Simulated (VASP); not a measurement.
# SiC (Cmc2_1) in VASP: further runs

The runs below take SiC through single point, with LDA.

All numbers are computed with VASP 6.6.1; they aren't measurements. Logs are shortened: lines on timing, memory, paths and dates and some standing lists are left out, and cuts for length are marked.

### Step 1. The cell of the first run

Symmetry: Cmc2_1, No. 36, orthorhombic system. Conventional cell: a = 3.076 Å, b = 5.328 Å, c = 5.048 Å, α = 90.00°, β = 90.00°, γ = 90.00°. Within 2.4 Å of Si (site symmetry m) lie 4 C at 1.84 to 2.03 Å. C (site symmetry m) has 4 Si at 1.84 to 2.03 Å within 2.4 Å.

### Step 2. Single point, LDA (atoms displaced along a vibrational mode)

Input file INCAR:

```
SYSTEM = SiC
PREC     = Accurate       ! precision mode
ENCUT    = 520            ! plane-wave cutoff, eV
EDIFF    = 1E-7           ! SCF threshold, eV
ISMEAR   = 0              ! smearing method
SIGMA    = 0.05           ! smearing width, eV
LREAL    = .False.        ! projectors in reciprocal space
LASPH    = .True.         ! aspherical terms in the spheres
NELM     = 80             ! most SCF steps
ALGO     = Normal         ! electronic algorithm
ISIF     = 2              ! what is computed and relaxed
LWAVE    = .False.        ! write WAVECAR
LCHARG   = .False.        ! write CHGCAR
NBANDS   = 16             ! bands
```

Input file KPOINTS:

```
Automatic mesh
0
Gamma
  12 12 6
  0 0 0
```

Input file POSCAR:

```
SiC
1.0
    3.0759982064      0.0000000000      0.0000000000
   -1.5379991032      2.6638925888      0.0000000000
    0.0000000000      0.0000000000      5.0480000000
Si C
2 2
Direct
    0.3896419100      0.7792838200      0.0000000000
    0.6103580900      0.2207161800      0.5000000000
    0.2822453833      0.5644907667      0.3850000000
    0.7177546167      0.4355092333      0.8850000000
```

Potentials or basis: VASP PAW LDA potentials, release 64 (Si, C).

Command:

```bash
cat potpaw_LDA.64/Si/POTCAR potpaw_LDA.64/C/POTCAR > POTCAR
mpirun -np 1 vasp_std > vasp.out
```

OUTCAR:

```text
SYSTEM = SiC
   PREC = Accurate
   ENCUT = 520
   EDIFF = 1E-7
   ISMEAR = 0
   LREAL = .False.
   LASPH = .True.
   NELM = 80
   ISIF = 2

 ion  position               nearest neighbor table
   1  0.390  0.779  0.000-   4 1.84   4 1.88   4 1.88   3 2.03   2 2.78   2 2.78
   2  0.610  0.221  0.500-   3 1.84   3 1.88   3 1.88   4 2.03   1 2.78   1 2.78
   3  0.282  0.564  0.385-   2 1.84   2 1.88   2 1.88   1 2.03
   4  0.718  0.436  0.885-   1 1.84   1 1.88   1 1.88   2 2.03

  LATTYP: Found a hexagonal cell.
 ALAT       =     3.0759982064
 C/A-ratio  =     1.6410932846

  Lattice vectors:

 A1 = (   3.0759982064,   0.0000000000,   0.0000000000)
 A2 = (  -1.5379991032,   2.6638925888,   0.0000000000)
 A3 = (   0.0000000000,   0.0000000000,   5.0480000000)

Analysis of symmetry for initial positions (statically):
=====================================================================
 Subroutine PRICEL returns:
 Original cell was already a primitive cell.

 Routine SETGRP: Setting up the symmetry group for a
 hexagonal supercell.

 Subroutine GETGRP returns: Found  4 space group operations
 (whereof  2 operations were pure point group operations)
 out of a pool of 24 trial point group operations.

The static configuration has the point symmetry C_1h.
 The point group associated with its full space group is C_2v.

Analysis of symmetry for dynamics (positions and initial velocities):
=====================================================================
 Subroutine PRICEL returns:
 Original cell was already a primitive cell.

 Routine SETGRP: Setting up the symmetry group for a
 hexagonal supercell.

 Subroutine GETGRP returns: Found  4 space group operations
 (whereof  2 operations were pure point group operations)
 out of a pool of 24 trial point group operations.

The dynamic configuration has the point symmetry C_1h.
 The point group associated with its full space group is C_2v.

 Subroutine INISYM returns: Found  4 space group operations
 (whereof  2 operations are pure point group operations),
 and found     1 'primitive' translations

----------------------------------------------------------------------------------------

                                     Primitive cell

  volume of cell :      41.3640

  direct lattice vectors                    reciprocal lattice vectors
     3.075998206  0.000000000  0.000000000     0.325097719  0.187695255  0.000000000
    -1.537999103  2.663892589  0.000000000     0.000000000  0.375390511  0.000000000
     0.000000000  0.000000000  5.048000000     0.000000000  0.000000000  0.198098257

  length of vectors
     3.075998206  3.075998206  5.048000000     0.375390511  0.375390511  0.198098257

  position of ions in fractional coordinates (direct lattice)
     0.389641910  0.779283820  0.000000000
     0.610358090  0.220716180  0.500000000
     0.282245383  0.564490767  0.385000000
     0.717754617  0.435509233  0.885000000

  ion indices of the primitive-cell ions
   primitive index   ion index
                 1           1
                 2           2
                 3           3
                 4           4

----------------------------------------------------------------------------------------

 KPOINTS: Automatic mesh

Automatic generation of k-mesh.
 Grid dimensions read from file:
 generate k-points for:   12   12    6

 Generating k-lattice:

  Cartesian coordinates                     Fractional coordinates (reciprocal lattice)
     0.027091477  0.015641271  0.000000000     0.083333333 -0.000000000  0.000000000
     0.000000000  0.031282543  0.000000000     0.000000000  0.083333333  0.000000000
     0.000000000  0.000000000  0.033016376     0.000000000  0.000000000  0.166666667

  Length of vectors
     0.031282543  0.031282543  0.033016376

  Shift w.r.t. Gamma in fractional coordinates (k-lattice)
     0.000000000  0.000000000  0.000000000

 Subroutine IBZKPT returns following result:
 ===========================================

 Found    172 irreducible k-points:

 Following reciprocal coordinates:
            Coordinates               Weight
  0.000000  0.000000  0.000000      1.000000
  0.083333 -0.000000  0.000000      4.000000
  0.000000  0.083333  0.000000      2.000000
  0.166667 -0.000000  0.000000      4.000000
  0.000000  0.166667  0.000000      2.000000
  0.250000  0.000000  0.000000      4.000000
[... 16 lines left out ...]
 -0.083333  0.416667  0.000000      4.000000
 -0.416667  0.333333  0.000000      4.000000
 [... further k-points ...]
   k-points           NKPTS =    172   k-points in BZ     NKDIM =    172   number of bands    NBANDS=     16
   number of dos      NEDOS =    301   number of ions     NIONS =      4
   total plane-waves  NPLWV =  23040
   dimension x,y,z NGX =    24 NGY =   24 NGZ =   40
   dimension x,y,z NGXF=    48 NGYF=   48 NGZF=   80
   ions per type =               2   2
   NGX,Y,Z   is equivalent  to a cutoff of  12.97, 12.97, 13.17 a.u.
   NGXF,Y,Z  is equivalent  to a cutoff of  25.94, 25.94, 26.35 a.u.
 SYSTEM =  SiC
   PREC   = accura    normal or accurate (medium, high low for compatibility)
   ISTART =      0    job   : 0-new  1-cont  2-samecut
   ICHARG =      2    charge: 1-file 2-atom 10-const
   ISPIN  =      1    spin polarized calculation?
   LNONCOLLINEAR =      F non collinear calculations
   LSORBIT =      F    spin-orbit coupling
   LASPH  =      T    aspherical Exc in radial PAW
   ENCUT  =  520.0 eV  38.22 Ry    6.18 a.u.   5.72  5.72  9.39*2*pi/ulx,y,z
   NELM   =     80;   NELMIN=  2; NELMDL= -5     # of ELM steps
   EDIFF  = 0.1E-06   stopping-criterion for ELM
   LREAL  =      F    real-space projection
   EDIFFG = 0.1E-05   stopping-criterion for IOM
   NSW    =      0    number of steps for IOM
   IBRION =     -1    ionic relax: 0-MD 1-quasi-New 2-CG
   NFREE  =      0    steps in history (QN), initial steepest desc. (CG)
   ISIF   =      2    stress and relaxation
   ISYM   =      2    0-nonsym 1-usesym 2-fastsym
   POTIM  = 0.5000    time-step for ionic-motion
   TEBEG  =    0.0;   TEEND  =   0.0 temperature during run
   PSTRESS=    0.0 pullay stress
   NELECT =      16.0000    total number of electrons
   NUPDOWN=      -1.0000    fix difference up-down
   EMIN   =  10.00;   EMAX   =-10.00  energy-range for DOS
   EFERMI =   0.00;   METHOD = LEGACY
   ISMEAR =     0;   SIGMA  =   0.05  broadening in eV -4-tet -1-fermi 0-gaus
   EFERMI_NEDOS =   21; number of points for ismear=-14 and -15
   IALGO  =     38    algorithm
   IMIX   =      4    mixing-type and parameters
     AMIX     =   0.40;   BMIX     =  1.00
     AMIX_MAG =   1.60;   BMIX_MAG =  1.00
  volume/ion in A,a.u.               =      10.34        69.78
  Fermi-wavevector in a.u.,A,eV,Ry     =   1.192818  2.254099 19.358564  1.422814
  Thomas-Fermi vector in A             =   2.328847
   LORBIT       =      0    0 simple, 1 ext, 2 COOP (PROOUT), +10 PAW based schemes
   GGA     = CA    functional components
   LHFCALC =     F    Hartree Fock is set to
   AEXX    =    0.0000 exact exchange contribution
   IVDW    =     0    specifies the selected vdW correction
   LEPSILON=     F    determine dielectric tensor
   LRPA    =     F    only Hartree local field effects (RPA)
 non-spin polarized calculation
 Gauss-broadening in eV      SIGMA  =   0.05
  energy-cutoff  :      520.00
  volume of cell :       41.36
 maximum number of plane-waves:      1132
   NGX = 11   NGY = 11   NGZ = 19

 number of electron      16.0000001 magnetization

 Free energy of the ion-electron system (eV)
  ---------------------------------------------------
  ext. energy  EPLUGINS =         0.00000000
  ---------------------------------------------------
  free energy    TOTEN  =       -32.35938969 eV

  energy without entropy =      -32.35938969  energy(sigma->0) =      -32.35938969

 E-fermi :   9.0556     XC(G=0): -11.5876

 val. band max:        8.8263524584   @ k =   0.0000   0.0000   0.0000
 cond. band min:       9.9305594680   @ k =   0.3333   0.3333   0.0000
 fundamental gap:      1.1042070096
 Fermi energy:         9.0555756204

 k-point     1 :       0.0000    0.0000    0.0000
  band No.  band energies     occupation
      1      -7.2454      2.00000
      2      -3.7290      2.00000
      3      -0.1944      2.00000
      4       6.9403      2.00000
      5       7.0050      2.00000
      6       7.2866      2.00000
[... 8 lines left out ...]
     15      17.2569      0.00000
     16      17.7529      0.00000

 k-point     2 :       0.0833   -0.0000    0.0000
  band No.  band energies     occupation
      1      -7.1238      2.00000
      2      -3.6252      2.00000
      3      -0.0787      2.00000
      4       6.2436      2.00000
      5       6.7438      2.00000
      6       7.1782      2.00000
[... 8 lines left out ...]
     15      17.2816      0.00000
     16      18.0437      0.00000

 k-point     3 :       0.0000    0.0833    0.0000
  band No.  band energies     occupation
      1      -7.1227      2.00000
      2      -3.6209      2.00000
      3      -0.0788      2.00000
      4       6.1154      2.00000
      5       6.7406      2.00000
      6       7.1033      2.00000
[... 8 lines left out ...]
     15      17.4321      0.00000
     16      17.8651      0.00000

 k-point     4 :       0.1667   -0.0000    0.0000
  band No.  band energies     occupation
      1      -6.7618      2.00000
      2      -3.3225      2.00000
      3       0.2610      2.00000
      4       4.7529      2.00000
      5       6.1436      2.00000
      6       6.6057      2.00000
[... 8 lines left out ...]
     15      17.1490      0.00000
     16      18.7228      0.00000
[... 324 lines left out ...]
 k-point    22 :       0.3333    0.0833    0.0000
  band No.  band energies     occupation
      1      -4.8234      2.00000
      2      -2.1323      2.00000
      3       0.8411      2.00000
      4       2.2396      2.00000
      5       3.0096      2.00000
      6       4.8401      2.00000
[... 8 lines left out ...]
     15      19.2572      0.00000
     16      20.0653      0.00000

 k-point    23 :      -0.0833    0.4167    0.0000
  band No.  band energies     occupation
      1      -4.8054      2.00000
      2      -1.8162      2.00000
      3       0.1202      2.00000
      4       2.3941      2.00000
      5       2.9173      2.00000
      6       4.7393      2.00000
[... 8 lines left out ...]
     15      19.5446      0.00000
     16      20.7837      0.00000

 k-point    24 :      -0.4167    0.3333    0.0000
  band No.  band energies     occupation
      1      -4.8299      2.00000
      2      -2.1833      2.00000
      3       0.9225      2.00000
      4       2.3105      2.00000
      5       3.1710      2.00000
      6       4.5398      2.00000
[... 8 lines left out ...]
     15      18.8896      0.00000
     16      20.2609      0.00000

 [... further k-points ...]

------------------------ aborting loop because EDIFF is reached ----------------------------------------

  FORCE on cell =-STRESS in cart. coord.  units (eV):
  Direction    XX          YY          ZZ          XY          YZ          ZX
  --------------------------------------------------------------------------------------
  -------------------------------------------------------------------------------------
  Total        0.3260596     -3.2403284     -0.7939282      0.0000000      0.0000000      0.0000000
  in kB       12.6294801   -125.5097521    -30.7517405      0.0000000      0.0000000      0.0000000
  external PRESSURE =     -47.8773375 kB  Pullay stress =       0.0000000 kB

 VOLUME and BASIS-vectors are now :
 -----------------------------------------------------------------------------
  energy-cutoff  :      520.00
  volume of cell :       41.36
      direct lattice vectors                 reciprocal lattice vectors
     3.075998206  0.000000000  0.000000000     0.325097719  0.187695255  0.000000000
    -1.537999103  2.663892589  0.000000000     0.000000000  0.375390511  0.000000000
     0.000000000  0.000000000  5.048000000     0.000000000  0.000000000  0.198098257

 POSITION                                       TOTAL-FORCE (eV/Angst)
 -----------------------------------------------------------------------------------
      0.00000      2.07593      0.00000         0.000000     -2.129946      0.708981
      1.53800      0.58796      2.52400         0.000000      2.129946      0.708981
     -0.00000      1.50374      1.94348        -0.000000      0.751341     -0.708981
      1.53800      1.16015      4.46748         0.000000     -0.751341     -0.708981
 -----------------------------------------------------------------------------------
    total drift:                               -0.000000     -0.000000      0.000075

  FREE ENERGIE OF THE ION-ELECTRON SYSTEM (eV)
  ---------------------------------------------------
  free  energy   TOTEN  =       -32.3593896924 eV

  energy  without entropy=      -32.3593896924  energy(sigma->0) =      -32.35938969
```

Run time: 37 s. Hardware: 1 thread of Intel Xeon 6975P-C (Granite Rapids), shared host; peak memory 0.2 GiB.

Results:

- Free energy: -32.3594 eV
- Pressure: -4.8 GPa
- Largest force: 2.245 eV/Å
- Band gap on the k mesh: 1.10 eV (least direct gap 3.19 eV)

Forces in eV/Å, atoms in the order of the input:
```
Si   0.000 -2.130  0.709
Si   0.000  2.130  0.709
C    0.000  0.751 -0.709
C    0.000 -0.751 -0.709
```

Stress tensor (GPa, compression positive):
```
  1.26   0.00   0.00
  0.00 -12.55   0.00
  0.00   0.00  -3.08
```

Levels at points of the mesh, in eV from the valence-band top:
```csv
k point,band 6,band 7,band 8,band 9,band 10,band 11
"(0.00, 0.00, 0.00)",-1.54,-0.27,0.00,4.26,4.60,5.04
"(0.50, 0.00, 0.00)",-3.76,-3.64,-2.52,2.50,3.93,5.46
"(0.00, 0.50, 0.00)",-3.89,-3.13,-1.81,1.93,2.34,5.74
"(0.00, 0.00, 0.50)",-1.58,-1.18,-1.18,4.90,4.90,6.25
"(0.50, 0.00, 0.50)",-3.45,-2.05,-2.05,2.07,2.07,4.34
"(0.00, 0.50, 0.50)",-3.02,-2.67,-2.67,2.27,2.27,4.51
```

Caveat: the cell differs from its parent crystal (atoms displaced along a vibrational mode); the stress differs along the axes, from -13 to 1 GPa; forces of over 1 eV/Å act on the atoms, so gaps and moduli don't describe the material at rest. A k mesh can miss the band edges.

### Step 3. Single point, LDA (atoms displaced along a vibrational mode)

Input file INCAR:

```
PREC = Accurate
ENCUT = 520
EDIFF = 1E-6
ISMEAR = 0
SIGMA = 0.05
LREAL = False
LASPH = True
NELM = 80
ALGO = Normal
ISIF = 2
LWAVE = False
LCHARG = True
GGA = CA
LELF = True
LVHAR = True
NBANDS = 16
```

Input file KPOINTS:

```
Automatic mesh
0
Gamma
  12 12 6
```

Input file POSCAR:

```
SiC
1.0
    3.0759982064      0.0000000000      0.0000000000
   -1.5379991032      2.6638925888      0.0000000000
    0.0000000000      0.0000000000      5.0480000000
Si C
2 2
Direct
    0.2911019009      0.5822038017      0.0000000000
    0.7088980991      0.4177961983      0.5000000000
    0.3716492958      0.7432985917      0.3850000000
    0.6283507042      0.2567014083      0.8850000000
```

Potentials or basis: VASP PAW LDA potentials, release 64 (Si, C).

Command:

```bash
cat potpaw_LDA.64/Si/POTCAR potpaw_LDA.64/C/POTCAR > POTCAR
mpirun -np 1 vasp_std > vasp.out
```

It took 34 s on 1 thread of Intel Xeon 6975P-C (Granite Rapids), shared host; peak memory 0.2 GiB.

It converged, with:

| Quantity | Value |
| --- | --- |
| Free energy | -32.7668 eV |
| Pressure | -4.6 GPa |
| Largest force | 1.591 eV/Å |
| Band gap on the k mesh | 1.65 eV (least direct gap 3.83 eV) |

Forces on the atoms (eV/Å):
```
Si   0.000  1.385  0.783
Si   0.000 -1.385  0.783
C    0.000 -0.708 -0.783
C    0.000  0.708 -0.783
```

Stress tensor (GPa, compression positive):
```
-3.07  0.00  0.00
 0.00 -4.59  0.00
 0.00  0.00 -6.07
```

Levels at points of the mesh, in eV from the valence-band top:
```tsv
k point	band 4	band 5	band 6	band 7	band 8	band 9	band 10	band 11	band 12	band 13
(0.00, 0.00, 0.00)	-1.73	-1.72	-1.00	-0.48	0.00	4.57	5.33	5.76	6.88	6.95
(0.50, 0.00, 0.00)	-6.80	-5.69	-3.67	-3.16	-2.03	2.71	3.22	5.55	6.47	9.31
(0.00, 0.50, 0.00)	-7.11	-5.35	-3.88	-3.81	-1.90	1.93	4.67	6.67	6.85	7.87
(0.00, 0.00, 0.50)	-4.62	-1.36	-1.36	-1.11	-1.11	5.35	5.35	6.57	6.57	6.77
(0.50, 0.00, 0.50)	-8.77	-3.20	-3.20	-2.24	-2.24	2.61	2.61	4.56	4.56	9.44
(0.00, 0.50, 0.50)	-8.77	-3.05	-3.05	-2.21	-2.21	2.65	2.65	4.17	4.17	9.89
```

Caveat: the cell differs from its parent crystal (atoms displaced along a vibrational mode); the cell stands under tension; forces of over 1 eV/Å act on the atoms, so gaps and moduli don't describe the material at rest.

[end of part 1 of 2]
